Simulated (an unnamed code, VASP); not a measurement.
## Ag: VASP beside the unnamed code

```
CELL_PARAMETERS angstrom
1.43525 2.48592 0.00000
0.00000 0.00000 4.70554
4.27919 -2.47059 0.00000
ATOMIC_POSITIONS crystal
Ag 0.50000 0.25000 0.83328
Ag 0.00000 0.25000 0.33328
Ag 0.50000 0.75000 0.16672
Ag 0.00000 0.75000 0.66672
```

Alike in both runs: functional PBEsol; k mesh 16 × 10 × 10; occupations gaussian, width 0.1 eV; no spin polarisation.

The unnamed code relaxed the structure, and its values are those at the end. VASP's run is a single point on that final structure, the one shown.

|  | VASP | unnamed code |
| --- | --- | --- |
| version | VASP 6.6.1 | unnamed code |
| potentials or method | VASP PAW PBE potentials, release 64 (Ag) | scalar-relativistic, plane waves, PAW |
| plane-wave cutoff (eV) | 500 | 420 |
| valence electrons in the cell | 44 | 76 |

```csv
,VASP,unnamed code,unnamed code less VASP
gap on the k mesh at the Fermi level (eV),none,none,-
pressure (GPa),-0.1,0.0,+0.17
```

VASP's potentials were made for PBE, not for PBEsol. A gap of «none» marks a metal or a gap that the smearing closes. VASP's potentials hold 44 valence electrons a cell and the unnamed code's 76, so a difference there can come from the potentials and not from the codes.

Cost of the runs:

- unnamed code: 127 s of wall time on 1 thread of an Arm Neoverse V2, started by `dft run input.yaml --threads 1 --pin off --max-ram 2560MiB --backend cpu --events-out ev --progress --plain --runs-dir out`.

Each time is that of a single run on a host shared with other jobs, which can slow it. The unnamed code's time covers its whole relaxation, of 3 steps. The unnamed code was a development build. These times show the scale of the cost.
